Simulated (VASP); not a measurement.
**SnS2: single point with PBE+D3(BJ)**

Slab: SnS2, a slab with vacuum.

```xyz
3
Lattice="3.5180 0.0000 0.0000 -1.7590 3.0467 0.0000 0.0000 0.0000 31.9155" Properties=species:S:1:pos:R:3 pbc="T T T"
S     0.0000    0.0000   14.5127
S     1.7590    1.0156   17.4037
Sn    0.0000    2.0311   15.9582
```

```yaml
Program: VASP 6.6.1
Task: single point
Functional: PBE
Dispersion: D3(BJ)
Potentials_or_basis: VASP PAW PBE potentials, release 64 (S, Sn_d)
Cutoff: 400 eV
k_mesh: 9 × 9 × 1
Occupations: gaussian, width 0.02 eV
Spin: no spin polarisation
Dipole_correction: yes
Further_INCAR_settings: ALGO = Normal; EDIFF = 1e-06; NBANDS = 20; NELMDL = -8
```

```
Largest force              : 1.173 eV/Å
Band gap on the k mesh     : 1.82 eV, indirect (least direct gap 2.13 eV)
Dispersion energy per atom : -0.255 eV
```

Forces on the atoms (eV/Å):
```
S    0.000  0.000 -1.173
S    0.000  0.000  1.173
Sn   0.000  0.000  0.000
```

Levels at points of the mesh, in eV from the valence-band top:
```csv
k point,band 10,band 11,band 12,band 13,band 14,band 15,band 16,band 17
"(0.00, 0.00, 0.00)",-0.54,-0.54,-0.08,-0.08,3.15,4.09,5.74,5.74
```

Wall time 92 s on 1 thread of AMD EPYC 9R45 (Zen 5), with other jobs on the host, peak memory 0.31 GiB.

Caveat: spin-orbit coupling is left out, which moves the levels of the heavy elements.
